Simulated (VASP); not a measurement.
# Sn (I4_1/amd) in VASP: a series of runs, part 2 of 3

VASP 6.6.1.

### 3 Relaxation of shape and atoms at fixed volume, LDA (24.59 Å³/atom)

This run uses another cell than the first one, of 24.59 Å³/atom.

The input, INCAR:

```
SYSTEM = Sn
  PREC = Accurate
  ENCUT = 600
  EDIFF = 1E-6
  ISMEAR = 0
  SIGMA = 0.1
  LREAL = .False.
  LASPH = .True.
  NELM = 100
  ALGO = Fast
  ISIF = 4
  LWAVE = .False.
  LCHARG = .False.
  GGA = CA
  IBRION = 2
  NSW = 50
  EDIFFG = -0.01
```

The input, KPOINTS:

```
Automatic mesh
0
Gamma
  16 16 16
  0 0 0
```

The input, POSCAR:

```
Sn
1.0
   -2.8352326082      2.8352326082      1.5296096399
    2.8352326082     -2.8352326082      1.5296096399
    2.8352326082      2.8352326082     -1.5296096399
Sn
2
Direct
    0.0000000000      0.0000000000      0.0000000000
    0.7500000000      0.2500000000      0.5000000000
```

Potentials or basis: VASP PAW LDA potentials, release 64 (Sn_d).

Command:

```
> cat potpaw_LDA.64/Sn_d/POTCAR > POTCAR
> mpirun -np 1 vasp_std > vasp.out
```

OUTCAR:

```text
SYSTEM = Sn
   PREC = Accurate
   ENCUT = 600
   EDIFF = 1E-6
   ISMEAR = 0
   LREAL = .False.
   LASPH = .True.
   NELM = 100
   ISIF = 4
   GGA = CA
   IBRION = 2
   NSW = 50
   EDIFFG = -0.01

 ion  position               nearest neighbor table
   1  0.000  0.000  0.000-   2 2.94   2 2.94   2 2.94   2 2.94   2 3.65   2 3.65   2 3.65   2 3.65

   2  0.750  0.250  0.500-   1 2.94   1 2.94   1 2.94   1 2.94   1 3.65   1 3.65   1 3.65   1 3.65

  LATTYP: Found a body centered tetragonal cell.
 ALAT       =     5.6704652164
 C/A-ratio  =     0.5395005812

  Lattice vectors:

 A1 = (  -2.8352326082,   2.8352326082,   1.5296096399)
 A2 = (   2.8352326082,  -2.8352326082,   1.5296096399)
 A3 = (   2.8352326082,   2.8352326082,  -1.5296096399)

Analysis of symmetry for initial positions (statically):
=====================================================================
 Subroutine PRICEL returns:
 Original cell was already a primitive cell.

 Routine SETGRP: Setting up the symmetry group for a
 body centered tetragonal supercell.
[... 162 lines left out ...]

 Free energy of the ion-electron system (eV)
  ---------------------------------------------------
  ext. energy  EPLUGINS =         0.00000000
  ---------------------------------------------------
  free energy    TOTEN  =        -8.94271993 eV

  energy without entropy =       -8.93871271  energy(sigma->0) =       -8.94071632

 E-fermi :   8.9956     XC(G=0): -11.0187

 val. band max:        8.9948911233   @ k =   0.4375   0.3750   0.0000
 cond. band min:       8.9962864106   @ k =   0.5000   0.4375  -0.0000
 fundamental gap:      0.0013952873
 Fermi energy:         8.9956194018

 k-point     1 :       0.0000    0.0000    0.0000
  band No.  band energies     occupation
      1     -12.7429      2.00000
      2     -12.6380      2.00000
      3     -12.5829      2.00000
      4     -12.5720      2.00000
      5     -12.3475      2.00000
      6     -12.3475      2.00000
[... 481 lines left out ...]
      5     -12.3495      2.00000
      6     -12.3453      2.00000
[... 10 lines left out ...]
     17      15.3576      0.00000
     18      16.6379      0.00000

 [... further k-points ...]
[... 5 lines left out ...]
  --------------------------------------------------------------------------------------
  -------------------------------------------------------------------------------------
  Total        1.3865490      1.3865490      1.3576973      0.0000000      0.0000000      0.0000000
  in kB       45.1676839     45.1676839     44.2278206      0.0000000      0.0000000      0.0000000
  external PRESSURE =      44.8543961 kB  Pullay stress =       0.0000000 kB

 VOLUME and BASIS-vectors are now :
 -----------------------------------------------------------------------------
  energy-cutoff  :      600.00
  volume of cell :       49.18
      direct lattice vectors                 reciprocal lattice vectors
    -2.835232608  2.835232608  1.529609640     0.000000000  0.176352374  0.326880785
     2.835232608 -2.835232608  1.529609640     0.176352374  0.000000000  0.326880785
     2.835232608  2.835232608 -1.529609640     0.176352374  0.176352374  0.000000000

 POSITION                                       TOTAL-FORCE (eV/Angst)
 -----------------------------------------------------------------------------------
      0.00000      0.00000      0.00000        -0.000000      0.000000      0.000000
      0.00000      2.83523      0.76480         0.000000     -0.000000     -0.000000
 -----------------------------------------------------------------------------------
    total drift:                               -0.000000      0.000000     -0.000000

  FREE ENERGIE OF THE ION-ELECTRON SYSTEM (eV)
  ---------------------------------------------------
  free  energy   TOTEN  =        -8.9427199316 eV

  energy  without entropy=       -8.9387127102  energy(sigma->0) =       -8.94071632

 reached required accuracy - stopping structural energy minimisation
```

CONTCAR:

```text
Sn
   1.00000000000000
    -2.8352326082000001    2.8352326082000001    1.5296096399000001
     2.8352326082000001   -2.8352326082000001    1.5296096399000001
     2.8352326082000001    2.8352326082000001   -1.5296096399000001
  Sn
     2
Direct
     0.0000000000000000    0.0000000000000000    0.0000000000000000
     0.7500000000000000    0.2500000000000000    0.5000000000000000

  0.00000000E+00  0.00000000E+00  0.00000000E+00
  0.00000000E+00  0.00000000E+00  0.00000000E+00
```

It took 5.3 min on 1 thread of Intel Xeon Platinum 8275CL at 3.00GHz (Skylake/Cascade Lake), shared host; peak memory 0.42 GiB.

What came out:

```yaml
Free_energy: -8.9427 eV
Pressure_after_relaxing: 4.5 GPa
Band_gap_on_the_k_mesh: zero (bands 14 and 15 overlap by 4.79 eV)
```

Stress tensor (GPa, compression positive):
```
4.52 0.00 0.00
0.00 4.52 0.00
0.00 0.00 4.42
```

Final structure:
```
CELL_PARAMETERS angstrom
-2.83523 2.83523 1.52961
2.83523 -2.83523 1.52961
2.83523 2.83523 -1.52961
ATOMIC_POSITIONS crystal
Sn 0.00000 0.00000 0.00000
Sn 0.75000 0.25000 0.50000
```

Levels at points of the mesh, in eV from the Fermi level:
```tsv
k point	band 10	band 11	band 12	band 13	band 14	band 15	band 16	band 17	band 18
(0.00, 0.00, 0.00)	-21.08	-11.94	-3.55	-2.30	-2.30	2.88	6.56	6.64	7.63
(0.50, 0.00, 0.00)	-21.16	-7.13	-5.76	-2.29	-1.98	-1.29	2.22	3.03	5.13
(0.50, 0.50, 0.00)	-21.25	-9.51	-9.51	0.52	0.52	1.66	1.66	6.54	6.55
(0.50, 0.50, 0.50)	-21.32	-7.93	-7.93	-5.39	-5.39	5.54	5.54	10.10	10.11
```

Caveat: spin-orbit coupling is left out, which moves the levels of the heavy elements.

### 4 Relaxation of shape and atoms at fixed volume, LDA (25.38 Å³/atom)

This run uses another cell than the first one, of 25.38 Å³/atom.

The input, INCAR:

```
SYSTEM = Sn
PREC = Accurate ; ENCUT = 600
EDIFF = 1E-7 ; ISMEAR = 0
SIGMA = 0.1 ; LREAL = .False.
LASPH = .True. ; NELM = 100
ALGO = Fast ; ISIF = 4
LWAVE = .False. ; LCHARG = .False.
GGA = CA ; IBRION = 2
NSW = 50 ; EDIFFG = -0.01
```

The input, KPOINTS:

```
regular mesh
0
Gamma
  16 16 16
  0 0 0
```

The input, POSCAR:

```
Sn
1.0
   -2.8650793553      2.8650793553      1.5457119773
    2.8650793553     -2.8650793553      1.5457119773
    2.8650793553      2.8650793553     -1.5457119773
Sn
2
Direct
    0.0000000000      0.0000000000      0.0000000000
    0.7500000000      0.2500000000      0.5000000000
```

Command:

```
> cat potpaw_LDA.64/Sn_d/POTCAR > POTCAR
> mpirun -np 1 vasp_std > vasp.out
```

Run time: 6.5 min. Hardware: 1 thread of Intel Xeon Platinum 8275CL at 3.00GHz (Skylake/Cascade Lake), shared host; peak memory 0.43 GiB.

It converged, with:

- Free energy: -8.9742 eV
- Pressure after relaxing: 2.2 GPa
- Band gap on the k mesh: zero (bands 14 and 15 overlap by 4.60 eV)

Final structure:
```
CELL_PARAMETERS angstrom
-2.86508 2.86508 1.54571
2.86508 -2.86508 1.54571
2.86508 2.86508 -1.54571
ATOMIC_POSITIONS crystal
Sn 0.00000 0.00000 0.00000
Sn 0.75000 0.25000 0.50000
```

Levels at points of the mesh, in eV from the Fermi level:
| k point | band 11 | band 12 | band 13 | band 14 | band 15 | band 16 | band 17 | band 18 |
| --- | --- | --- | --- | --- | --- | --- | --- | --- |
| (0.00, 0.00, 0.00) | -11.68 | -3.64 | -2.21 | -2.21 | 2.93 | 6.40 | 6.51 | 7.45 |
| (0.50, 0.00, 0.00) | -7.06 | -5.63 | -2.33 | -1.90 | -1.23 | 2.25 | 2.96 | 4.96 |
| (0.50, 0.50, 0.00) | -9.32 | -9.32 | 0.53 | 0.53 | 1.61 | 1.61 | 6.40 | 6.41 |
| (0.50, 0.50, 0.50) | -7.83 | -7.83 | -5.19 | -5.19 | 5.43 | 5.43 | 9.79 | 9.81 |

Caveat: spin-orbit coupling is left out, which moves the levels of the heavy elements.

[end of part 2 of 3]

The gap in the log of VASP goes by the Fermi energy; the results here count the filled bands.